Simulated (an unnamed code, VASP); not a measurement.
**Two plane-wave programs on Na3BPd**

Contents of INCAR:

```
SYSTEM = Na3BPd
  PREC = Accurate
  ENCUT = 600
  EDIFF = 1E-6
  ISMEAR = 0
  SIGMA = 0.1
  LREAL = .False.
  LASPH = .True.
  NELM = 100
  ALGO = Normal
  ISIF = 3
  LWAVE = .False.
  LCHARG = .False.
  GGA = PE
  IBRION = 2
  NSW = 90
  EDIFFG = -0.04
```

File KPOINTS:

```
Automatic mesh
0
Gamma
  4 4 6
  0 0 0
```

Contents of POSCAR:

```
Na3BPd
1.0
    5.1696726800      0.0000000000      0.0000000000
    0.0000000000      5.3434344300      0.0000000000
    0.0000000000      0.0000000000      3.3829391500
Na B Pd
3 1 1
Direct
    0.5000000000      0.0000000000      0.7831119000
    0.0000000000      0.2201618900      0.1269944500
    0.0000000000      0.7798381100      0.1269944500
    0.5000000000      0.5000000000      0.4227295500
    0.5000000000      0.5000000000      0.9597991400
```

Input for the unnamed code:

```yaml
crystal:
  lattice:
    - [5.16967268, 0.0, 0.0]
    - [0.0, 5.34343443, 0.0]
    - [0.0, 0.0, 3.38293915]
  atoms:
    - { symbol: Na, position: [0.5, 0.0, 0.7831119] }
    - { symbol: Na, position: [0.0, 0.22016189, 0.12699445] }
    - { symbol: Na, position: [0.0, 0.77983811, 0.12699445] }
    - { symbol: B, position: [0.5, 0.5, 0.42272955] }
    - { symbol: Pd, position: [0.5, 0.5, 0.95979914] }
basis:
  ecutwfc: 420
kpoints:
  mp_grid: { grid: [4, 4, 6] }
hamiltonian:
  xc: pbe
scf:
  occupations: { method: gaussian, width: 0.1 }
  lower_state_search: "off"
output:
  forces: true
  stress: true
  eigenvalues: true
relax:
  adjacent_minimum: "off"
  f_tol: 0.04
  max_steps: 70
  cell: { stress_tol: 0.4 }
```

Alike in both runs: task relaxation of cell and atoms; functional PBE; k mesh 4 × 4 × 6; occupations gaussian, width 0.1 eV; no spin polarisation.

```csv
,VASP,unnamed code
version,VASP 6.6.1,unnamed code
potentials or method,"VASP PAW PBE potentials, release 64 (Na_pv, B, Pd), cutoff 600 eV","scalar-relativistic, plane waves, PAW"
valence electrons in the cell,34,48
```

|  | VASP | unnamed code | unnamed code less VASP |
| --- | --- | --- | --- |
| gap on the k mesh at the Fermi level, each at its own relaxed structure (eV) | none | none | - |
| relaxed volume (Å³/atom) | 23.69 | 23.60 | -0.096 |
| relaxed cell length with the largest relative difference (Å) | 4.799 | 4.754 | -0.0447 |

A gap of «none» marks a metal or a gap that the smearing closes. VASP's potentials hold 34 valence electrons a cell and the unnamed code's 48, so a difference there can come from the potentials and not from the codes.

Noted on VASP's run: the volume moved by over 15 %.

Run times:

|  | unnamed code | VASP |
| --- | --- | --- |
| wall time | 81 s | not given |
| run on | 1 thread | 1 core |
| processor | Intel Xeon Platinum 8488C (Sapphire Rapids) | Intel Xeon Platinum 8488C (Sapphire Rapids) |
| launch command | `dft run input.yaml --threads 1 --pin off --max-ram 2560MiB --backend cpu --events-out ev --progress --plain --runs-dir out` | `mpirun -np 1 vasp_std > vasp.out` |

Each time is that of a single run on a shared host, so it is rough. The unnamed code's time covers its whole relaxation, of 13 steps. The unnamed code was a development build. These times show the scale of the cost.
